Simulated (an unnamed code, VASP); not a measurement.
# BeS: VASP beside the unnamed code

The input POSCAR:

```
BeS
1.0
    0.0000000000      2.4250000000      2.4250000000
    2.4250000000      0.0000000000      2.4250000000
    2.4250000000      2.4250000000      0.0000000000
S Be
1 1
Direct
    0.7500000000      0.7500000000      0.7500000000
    0.0000000000      0.0000000000      0.0000000000
```

File INCAR.step1:

```
  PREC = Accurate
  ENCUT = 520
  EDIFF = 1E-5
  ISMEAR = -1
  SIGMA = 0.05
  LREAL = F
  LASPH = T
  NELM = 80
  ALGO = Normal
  ISIF = 2
  LWAVE = T
  GGA = PE
  NBANDS = 11
```

Contents of INCAR.step2:

```
  PREC = Accurate
  ENCUT = 520
  EDIFF = 1E-6
  ISMEAR = -1
  SIGMA = 0.05
  LREAL = F
  LASPH = T
  NELM = 80
  ALGO = Normal
  ISIF = 2
  LWAVE = F
  LCHARG = T
  METAGGA = R2SCAN
  LHFCALC = T
  AEXX = 0.5
  LMIXTAU = T
  PRECFOCK = Normal
  LELF = T
  LVHAR = T
  ISTART = 1
  NBANDS = 11
```

KPOINTS

```
regular mesh
0
Gamma
  5 5 5
```

File input:

```
crystal:
  lattice:
    - [0.0, 2.425, 2.425]
    - [2.425, 0.0, 2.425]
    - [2.425, 2.425, 0.0]
  atoms:
    - { symbol: S, position: [0.75, 0.75, 0.75] }
    - { symbol: Be, position: [0.0, 0.0, 0.0] }
hamiltonian:
  xc: r2scan50
  pseudopotentials: { kind: paw }
kpoints:
  mp_grid: { grid: [5, 5, 5] }
  band_path:
    path:
      - [[0.0, 0.0, 0.0], [0.5, 0.0, 0.5], [0.5, 0.25, 0.75], [0.375, 0.375, 0.75], [0.0, 0.0, 0.0], [0.5, 0.5, 0.5], [0.625, 0.25, 0.625], [0.5, 0.25, 0.75], [0.5, 0.5, 0.5], [0.375, 0.375, 0.75]]
      - [[0.625, 0.25, 0.625], [0.5, 0.0, 0.5]]
    npoints: 4
scf:
  occupations: { method: fermi_dirac, width: 0.05 }
  n_extra_bands: 6
output:
  forces: true
  stress: true
  eigenvalues: true
  fatbands: false
```

Alike in both runs: functional r2SCAN50; k mesh 5 × 5 × 5; occupations fermi-dirac, width 0.05 eV; no spin polarisation.

|  | VASP | unnamed code |
| --- | --- | --- |
| version | VASP 6.6.1 | unnamed code |
| potentials or method | VASP PAW PBE potentials, release 64 (S, Be) | unnamed-code PAW |
| plane-wave cutoff (eV) | 520 | 500 |
| valence electrons in the cell | 8 | 8 |
| task | single point | band structure |

|  | VASP | unnamed code | unnamed code less VASP |
| --- | --- | --- | --- |
| gap on the k mesh at the Fermi level (eV) | 6.92 | 6.90 | -0.023 |
| pressure (GPa) | -0.7 | -0.5 | +0.22 |

VASP's potentials were made for PBE, not for r2SCAN50.

The k mesh is coarse, so the values compare programs but aren't converged.

How long it took:

- unnamed code: 19 s of wall time on 1 NVIDIA H100 GPU, with 2 threads of an AMD EPYC 7R13 (Zen 3).

Each run was timed once on a host shared with other jobs, which can slow it. A run may also have computed things that aren't shown. The unnamed code was a development build. These times show the scale of the cost.
